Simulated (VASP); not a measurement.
# FeC3 (Pm-3m) in VASP: further runs

Runs on FeC3. Level: PBE. Tasks: single point, relaxation of cell and atoms.

Program: VASP 6.6.1. These are calculated values, not measurements. Logs are shortened: lines on timing, memory, paths and dates and some standing lists are left out, and cuts for length are marked.

### Step 1. The cell of the first run

The structure is cubic, space group Pm-3m (No. 221). The conventional cell has a = 3.079 Å, b = 3.079 Å, c = 3.079 Å, α = 90.00°, β = 90.00°, γ = 90.00°. Fe (site symmetry m-3m) has 12 C at 2.18 Å within 2.9 Å. C (site symmetry 4/mmm) has 4 Fe at 2.18 Å and 8 C at 2.18 Å within 2.9 Å.

### Step 2. Single point, PBE, collinear spin, ferromagnetic start

INCAR

```
SYSTEM = FeC3
ALGO = Normal
EDIFF = 1E-6
ENCUT = 520
GGA = PE
ISIF = 2
ISMEAR = 0
ISPIN = 2
LASPH = .True.
LCHARG = .False.
LMAXMIX = 4
LORBIT = 11
LREAL = .False.
LWAVE = .False.
MAGMOM = 2.42 0 0 0
NBANDS = 22
NELM = 150
PREC = Accurate
SIGMA = 0.1
```

KPOINTS

```
k-points
0
Gamma
  6 6 6
  0 0 0
```

POSCAR

```
FeC3
1.0
    3.0792856682      0.0000000000      0.0000000000
    0.0000000000      3.0792856682      0.0000000000
    0.0000000000      0.0000000000      3.0792856682
Fe C
1 3
Direct
    0.0000000000      0.0000000000      0.0000000000
    0.0000000000      0.5000000000      0.5000000000
    0.5000000000      0.0000000000      0.5000000000
    0.5000000000      0.5000000000      0.0000000000
```

Potentials or basis: VASP PAW PBE potentials, release 64 (Fe, C).

Launch:

```console
$ cat potpaw_PBE.64/Fe/POTCAR potpaw_PBE.64/C/POTCAR > POTCAR
$ mpirun -np 1 vasp_std > vasp.out
```

OUTCAR:

```text
SYSTEM = FeC3
   EDIFF = 1E-6
   ENCUT = 520
   GGA = PE
   ISIF = 2
   ISMEAR = 0
   ISPIN = 2
   LASPH = .True.
   LORBIT = 11
   LREAL = .False.
   NELM = 150
   PREC = Accurate

 ion  position               nearest neighbor table
   1  0.000  0.000  0.000-   2 2.18   3 2.18   4 2.18   2 2.18   3 2.18   2 2.18   4 2.18   2 2.18
                             3 2.18   4 2.18   3 2.18   4 2.18
   2  0.000  0.500  0.500-   1 2.18   1 2.18   1 2.18   1 2.18
   3  0.500  0.000  0.500-   1 2.18   1 2.18   1 2.18   1 2.18
   4  0.500  0.500  0.000-   1 2.18   1 2.18   1 2.18   1 2.18

  LATTYP: Found a simple cubic cell.
 ALAT       =     3.0792856682

  Lattice vectors:

 A1 = (   3.0792856682,   0.0000000000,   0.0000000000)
 A2 = (   0.0000000000,   3.0792856682,   0.0000000000)
 A3 = (   0.0000000000,   0.0000000000,   3.0792856682)

Analysis of symmetry for initial positions (statically):
=====================================================================
 Subroutine PRICEL returns:
 Original cell was already a primitive cell.

 Routine SETGRP: Setting up the symmetry group for a
 simple cubic supercell.

 Subroutine GETGRP returns: Found 48 space group operations
 (whereof 48 operations were pure point group operations)
 out of a pool of 48 trial point group operations.

The static configuration has the point symmetry O_h .

Analysis of symmetry for dynamics (positions and initial velocities):
=====================================================================
 Subroutine PRICEL returns:
 Original cell was already a primitive cell.

 Routine SETGRP: Setting up the symmetry group for a
 simple cubic supercell.

 Subroutine GETGRP returns: Found 48 space group operations
 (whereof 48 operations were pure point group operations)
 out of a pool of 48 trial point group operations.

The dynamic configuration has the point symmetry O_h .

Analysis of structural, dynamic, and magnetic symmetry:
=====================================================================
 Subroutine PRICEL returns:
 Original cell was already a primitive cell.

 Routine SETGRP: Setting up the symmetry group for a
 simple cubic supercell.

 Subroutine GETGRP returns: Found 48 space group operations
 (whereof 48 operations were pure point group operations)
 out of a pool of 48 trial point group operations.

The overall configuration has the point symmetry O_h .

 Subroutine INISYM returns: Found 48 space group operations
 (whereof 48 operations are pure point group operations),
 and found     1 'primitive' translations

----------------------------------------------------------------------------------------

[... 122 lines left out ...]
 spin polarized calculation
 Gauss-broadening in eV      SIGMA  =   0.10
  energy-cutoff  :      520.00
  volume of cell :       29.20
 maximum number of plane-waves:       840
 NGX is ok and might be reduce to    24
   NGX = 11   NGY = 11   NGZ = 11

 number of electron      19.9999990 magnetization       0.6640712

 Free energy of the ion-electron system (eV)
  ---------------------------------------------------
  ext. energy  EPLUGINS =         0.00000000
  ---------------------------------------------------
  free energy    TOTEN  =       -24.54158936 eV

  energy without entropy =      -24.52773973  energy(sigma->0) =      -24.53466455

 E-fermi :   8.8112     XC(G=0): -13.4784

 val. band max:        8.7887258596   @ k =   0.1667   0.1667   0.1667
 cond. band min:       8.8261779538   @ k =   0.5000   0.5000   0.1667
 fundamental gap:      0.0374520942
 Fermi energy:         8.8112152545

 spin component 1

 k-point     1 :       0.0000    0.0000    0.0000
  band No.  band energies     occupation
      1      -9.3372      1.00000
      2       1.2492      1.00000
      3       1.2492      1.00000
      4       2.8086      1.00000
      5       2.8086      1.00000
      6       2.8086      1.00000
[... 489 lines left out ...]
     21      30.2557      0.00000
     22      33.7069      0.00000
 Fermi energy:         8.8112152545

 spin component 2

 k-point     1 :       0.0000    0.0000    0.0000
  band No.  band energies     occupation
      1      -9.3197      1.00000
      2       1.3286      1.00000
      3       1.3286      1.00000
      4       2.8272      1.00000
      5       2.8272      1.00000
      6       2.8272      1.00000
[... 489 lines left out ...]
     21      30.3339      0.00000
     22      33.7235      0.00000

------------------------ aborting loop because EDIFF is reached ----------------------------------------

  FORCE on cell =-STRESS in cart. coord.  units (eV):
  Direction    XX          YY          ZZ          XY          YZ          ZX
  --------------------------------------------------------------------------------------
  -------------------------------------------------------------------------------------
  Total        0.4835687      0.4835687      0.4835687      0.0000000      0.0000000      0.0000000
  in kB       26.5349854     26.5349854     26.5349854      0.0000000      0.0000000      0.0000000
  external PRESSURE =      26.5349854 kB  Pullay stress =       0.0000000 kB

 VOLUME and BASIS-vectors are now :
 -----------------------------------------------------------------------------
  energy-cutoff  :      520.00
  volume of cell :       29.20
      direct lattice vectors                 reciprocal lattice vectors
     3.079285668  0.000000000  0.000000000     0.324750643  0.000000000  0.000000000
     0.000000000  3.079285668  0.000000000     0.000000000  0.324750643  0.000000000
     0.000000000  0.000000000  3.079285668     0.000000000  0.000000000  0.324750643

 POSITION                                       TOTAL-FORCE (eV/Angst)
 -----------------------------------------------------------------------------------
      0.00000      0.00000      0.00000         0.000000      0.000000      0.000000
      0.00000      1.53964      1.53964         0.000000      0.000000      0.000000
      1.53964      0.00000      1.53964         0.000000      0.000000      0.000000
      1.53964      1.53964      0.00000         0.000000      0.000000      0.000000
 -----------------------------------------------------------------------------------
    total drift:                                0.000000     -0.000000     -0.000000

  FREE ENERGIE OF THE ION-ELECTRON SYSTEM (eV)
  ---------------------------------------------------
  free  energy   TOTEN  =       -24.5415893592 eV

  energy  without entropy=      -24.5277397328  energy(sigma->0) =      -24.53466455

 total charge

# of ion       s       p       d       tot
------------------------------------------
    1        0.394   0.591   6.519   7.503
    2        0.982   1.184   0.000   2.166
    3        0.982   1.184   0.000   2.166
    4        0.982   1.184   0.000   2.166
--------------------------------------------------
tot          3.339   4.143   6.519  14.001

 magnetization (x)

# of ion       s       p       d       tot
------------------------------------------
    1        0.008   0.005   0.635   0.647
    2        0.013  -0.013   0.000  -0.000
    3        0.013  -0.013   0.000  -0.000
    4        0.013  -0.013   0.000  -0.000
--------------------------------------------------
tot          0.047  -0.035   0.635   0.647
```

OSZICAR:

```text
N       E                     dE             d eps       ncg     rms          rms(c)
DAV:   1     0.956290206173E+02    0.95629E+02   -0.90382E+03  1848   0.999E+02
DAV:   2    -0.214867796093E+02   -0.11712E+03   -0.10457E+03  1968   0.232E+02
DAV:   3    -0.296819052899E+02   -0.81951E+01   -0.78767E+01  2114   0.600E+01
DAV:   4    -0.298090872997E+02   -0.12718E+00   -0.12697E+00  2066   0.739E+00
[... 12 lines left out ...]
DAV:  99    -0.245410964175E+02   -0.27532E-04   -0.78996E-05  1904   0.605E-02    0.104E-01
DAV: 100    -0.245412845028E+02   -0.18809E-03   -0.25276E-04  2260   0.174E-01    0.105E-01
DAV: 101    -0.245415950366E+02   -0.31053E-03   -0.62158E-04  2470   0.267E-01    0.119E-01
DAV: 102    -0.245415892753E+02    0.57613E-05   -0.19186E-05  1838   0.341E-02    0.119E-01
DAV: 103    -0.245415893592E+02   -0.83940E-07   -0.75898E-08  1054   0.278E-03
   1 F= -.24541589E+02 E0= -.24534665E+02  d E =-.138496E-01  mag=     0.6644
```

Run time: 66 s. Hardware: 1 thread of Intel Xeon 6975P-C (Granite Rapids), shared host; peak memory 0.16 GiB.

Results:

- Free energy: -24.5416 eV
- Pressure: 2.7 GPa
- Net moment: 0.66 μB per cell
- Site moments: Fe +0.65; C -0.00 μB
- Valence electrons inside the program's atomic spheres: Fe 7.50; C 2.17

### Step 3. Single point, PBE, collinear spin, ferromagnetic start

This run uses another cell than the first one, of 8.21 Å³/atom.

INCAR

```
PREC = Accurate ; ENCUT = 520
EDIFF = 1E-6 ; ISMEAR = 0
SIGMA = 0.1 ; LREAL = F
LASPH = T ; NELM = 150
ALGO = Normal ; ISIF = 2
LWAVE = F ; LCHARG = F
ISPIN = 2 ; MAGMOM = 4 0 0 0
LORBIT = 11 ; LMAXMIX = 4
GGA = PE ; NBANDS = 22
```

KPOINTS

```
Automatic mesh
0
Gamma
  6 6 6
```

POSCAR

```
FeC3
1.0
    3.2021332588      0.0000000000      0.0000000000
    0.0000000000      3.2021332588      0.0000000000
    0.0000000000      0.0000000000      3.2021332588
Fe C
1 3
Direct
    0.0000000000      0.0000000000      0.0000000000
    0.0000000000      0.5000000000      0.5000000000
    0.5000000000      0.0000000000      0.5000000000
    0.5000000000      0.5000000000      0.0000000000
```

Potentials or basis: VASP PAW PBE potentials, release 64 (Fe, C).

Launch:

```console
$ cat potpaw_PBE.64/Fe/POTCAR potpaw_PBE.64/C/POTCAR > POTCAR
$ mpirun -np 1 vasp_std > vasp.out
```

It took 27 s on 1 thread of Intel Xeon 6975P-C (Granite Rapids), shared host; peak memory 0.16 GiB.

It converged, with:

```
Free energy                                           : -24.4027 eV
Pressure                                              : -10.8 GPa
Net moment                                            : 2.27 μB per cell
Site moments                                          : Fe +2.23; C +0.01 μB
Valence electrons inside the program's atomic spheres : Fe 7.15; C 2.12
```

Levels at points of the mesh, in eV from the Fermi level:
Spin up:
| k point | band 8 | band 9 | band 10 | band 11 | band 12 | band 13 | band 14 | band 15 |
| --- | --- | --- | --- | --- | --- | --- | --- | --- |
| (0.00, 0.00, 0.00) | -2.57 | -2.57 | -0.92 | -0.92 | 1.64 | 1.64 | 1.64 | 4.80 |
| (0.50, 0.00, 0.00) | -2.12 | -1.14 | -1.14 | 0.00 | 0.00 | 1.02 | 1.02 | 2.75 |
| (0.50, 0.50, 0.00) | -2.03 | -1.49 | -0.49 | -0.15 | 0.51 | 0.51 | 2.31 | 2.31 |
| (0.50, 0.50, 0.50) | -1.87 | -1.87 | -0.98 | -0.98 | -0.98 | 3.59 | 5.33 | 5.33 |
Spin down:
```csv
k point,band 5,band 6,band 7,band 8,band 9,band 10,band 11,band 12,band 13,band 14
"(0.00, 0.00, 0.00)",-5.12,-5.12,-0.24,-0.24,-0.24,0.64,0.64,1.54,1.54,1.54
"(0.50, 0.00, 0.00)",-4.68,-3.90,-1.16,-1.16,-0.59,-0.15,1.20,1.51,1.55,1.55
"(0.50, 0.50, 0.00)",-3.22,-3.22,-1.10,-0.31,-0.24,0.30,0.49,0.49,1.46,3.59
"(0.50, 0.50, 0.50)",-6.42,-6.42,-6.42,0.11,0.11,1.35,1.35,1.35,4.22,5.23
```

Caveat: the cell stands under tension.

### Step 4. Single point, PBE

INCAR

```
PREC = Accurate
ENCUT = 520
EDIFF = 1E-6
ISMEAR = 0
SIGMA = 0.1
LREAL = False
LASPH = True
NELM = 60
ALGO = Normal
ISIF = 2
LWAVE = False
LCHARG = False
GGA = PE
NBANDS = 18
```

KPOINTS

```
Automatic mesh
0
Gamma
  16 16 16
```

POSCAR

```
FeC3
1.0
    3.0803763141      0.0000000000      0.0000000000
    0.0000000000      3.0803763141      0.0000000000
    0.0000000000      0.0000000000      3.0803763141
Fe C
1 3
Direct
    0.0000000000      0.0000000000      0.0000000000
    0.0000000000      0.5000000000      0.5000000000
    0.5000000000      0.0000000000      0.5000000000
    0.5000000000      0.5000000000      0.0000000000
```

Potentials or basis: VASP PAW PBE potentials, release 64 (Fe, C).

Launch:

```console
$ cat potpaw_PBE.64/Fe/POTCAR potpaw_PBE.64/C/POTCAR > POTCAR
$ mpirun -np 1 vasp_std > vasp.out
```

OUTCAR:

```text
PREC = Accurate
   ENCUT = 520
   EDIFF = 1E-6
   ISMEAR = 0
   LREAL = False
   LASPH = True
   NELM = 60
   ISIF = 2
   GGA = PE

 ion  position               nearest neighbor table
   1  0.000  0.000  0.000-   2 2.18   3 2.18   4 2.18   2 2.18   3 2.18   2 2.18   4 2.18   2 2.18
                             3 2.18   4 2.18   3 2.18   4 2.18
   2  0.000  0.500  0.500-   1 2.18   1 2.18   1 2.18   1 2.18
   3  0.500  0.000  0.500-   1 2.18   1 2.18   1 2.18   1 2.18
   4  0.500  0.500  0.000-   1 2.18   1 2.18   1 2.18   1 2.18
[... 705 lines left out ...]
  Direction    XX          YY          ZZ          XY          YZ          ZX
  --------------------------------------------------------------------------------------
  -------------------------------------------------------------------------------------
  Total        0.1798363      0.1798363      0.1798363      0.0000000      0.0000000     -0.0000000
  in kB        9.8577257      9.8577257      9.8577257      0.0000000      0.0000000     -0.0000000
  external PRESSURE =       9.8577257 kB  Pullay stress =       0.0000000 kB

 VOLUME and BASIS-vectors are now :
 -----------------------------------------------------------------------------
  energy-cutoff  :      520.00
  volume of cell :       29.23
      direct lattice vectors                 reciprocal lattice vectors
     3.080376314  0.000000000  0.000000000     0.324635661  0.000000000  0.000000000
     0.000000000  3.080376314  0.000000000     0.000000000  0.324635661  0.000000000
     0.000000000  0.000000000  3.080376314     0.000000000  0.000000000  0.324635661

 POSITION                                       TOTAL-FORCE (eV/Angst)
 -----------------------------------------------------------------------------------
      0.00000      0.00000      0.00000         0.000000      0.000000      0.000000
      0.00000      1.54019      1.54019         0.000000      0.000000      0.000000
      1.54019      0.00000      1.54019         0.000000      0.000000      0.000000
      1.54019      1.54019      0.00000         0.000000      0.000000      0.000000
 -----------------------------------------------------------------------------------
    total drift:                                0.000000     -0.000000     -0.000000

  FREE ENERGIE OF THE ION-ELECTRON SYSTEM (eV)
  ---------------------------------------------------
  free  energy   TOTEN  =       -24.5547037121 eV

  energy  without entropy=      -24.5429044032  energy(sigma->0) =      -24.54880406
```

OSZICAR:

```text
N       E                     dE             d eps       ncg     rms          rms(c)
DAV:   1     0.892436697414E+02    0.89244E+02   -0.99364E+03  6276   0.125E+03
DAV:   2    -0.212964619205E+02   -0.11054E+03   -0.10158E+03  6794   0.249E+02
DAV:   3    -0.295641301118E+02   -0.82677E+01   -0.76774E+01  6648   0.674E+01
DAV:   4    -0.298576172966E+02   -0.29349E+00   -0.28801E+00  6506   0.120E+01
DAV:   5    -0.298628280209E+02   -0.52107E-02   -0.52083E-02  6612   0.167E+00    0.296E+01
DAV:   6    -0.714438346810E+02   -0.41581E+02   -0.32835E+02  6952   0.235E+02    0.955E+01
DAV:   7    -0.298577529577E+02    0.41586E+02   -0.37949E+01  6974   0.166E+02    0.224E+01
DAV:   8    -0.244931706629E+02    0.53646E+01   -0.17228E+01  7712   0.746E+01    0.350E+00
DAV:   9    -0.245795252276E+02   -0.86355E-01   -0.14662E+00  6300   0.809E+00    0.233E+00
DAV:  10    -0.245631168260E+02    0.16408E-01   -0.23683E-01  6400   0.638E+00    0.107E+00
DAV:  11    -0.245545806630E+02    0.85362E-02   -0.43587E-02  7942   0.280E+00    0.209E-01
DAV:  12    -0.245547881540E+02   -0.20749E-03   -0.11267E-03  6194   0.257E-01    0.114E-01
DAV:  13    -0.245547318974E+02    0.56257E-04   -0.49247E-04  7024   0.277E-01    0.516E-02
DAV:  14    -0.245547152510E+02    0.16646E-04   -0.19208E-05  8872   0.413E-02    0.325E-02
DAV:  15    -0.245547034290E+02    0.11822E-04   -0.33084E-05  8882   0.459E-02    0.584E-03
DAV:  16    -0.245547037121E+02   -0.28305E-06   -0.70511E-07  3106   0.986E-03
   1 F= -.24554704E+02 E0= -.24548804E+02  d E =-.117993E-01
```

stdout:

```text
POSCAR found type information on POSCAR FeC
 POSCAR found :  2 types and       4 ions
 scaLAPACK will be used
 LDA part: xc-table for (Slater+PW92), standard interpolation
 POSCAR, INCAR and KPOINTS ok, starting setup
 FFT: planning ... GRIDC
 FFT: planning ... GRID_SOFT
 FFT: planning ... GRID
 WAVECAR not read
 entering main loop
```

It took 25 s on 1 thread of Intel Xeon 6975P-C (Granite Rapids), shared host; peak memory 0.2 GiB.

What came out:

```
Free energy            : -24.5547 eV
Pressure               : 1.0 GPa
Band gap on the k mesh : zero (bands 10 and 11 overlap by 0.99 eV)
```

Caveat: the run has no spin polarisation.

(Part 1 of 2 ends here.)
